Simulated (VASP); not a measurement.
Here is a VASP 6.6.1 calculation.

Contents of INCAR:

```
PREC = Accurate ; ENCUT = 520
EDIFF = 1E-6 ; ISMEAR = -1
SIGMA = 0.05 ; LREAL = F
LASPH = T ; NELM = 80
ALGO = Normal ; ISIF = 2
LWAVE = F ; LCHARG = T
GGA = PE ; LELF = T
LVHAR = T ; NBANDS = 18
```

KPOINTS

```
regular mesh
0
Gamma
  9 9 9
```

The input POSCAR:

```
GaCo
1.0
    2.8780000000      0.0000000000      0.0000000000
    0.0000000000      2.8780000000      0.0000000000
    0.0000000000      0.0000000000      2.8780000000
Ga Co
1 1
Direct
    0.5000000000      0.5000000000      0.5000000000
    0.0000000000      0.0000000000      0.0000000000
```

Potentials or basis: VASP PAW PBE potentials, release 64 (Ga_d, Co).

Launch:

```console
$ cat potpaw_PBE.64/Ga_d/POTCAR potpaw_PBE.64/Co/POTCAR > POTCAR
$ mpirun -np 1 vasp_std > vasp.out
```

What does it give for the pressure?

0.9 GPa.

What does it give for the band gap on the k mesh?

Zero (bands 11 and 12 overlap by 1.12 eV).

Caveat: the run has no spin polarisation. Spin polarisation is off, so any magnetic state and its effect on volume and gap are missing.

Run time: the PBE single point behind this (2 atoms in its input) took 23 s of wall time on one MPI rank of Intel Xeon Platinum 8175M (Skylake/Cascade Lake). The host was shared, so the time is rough.
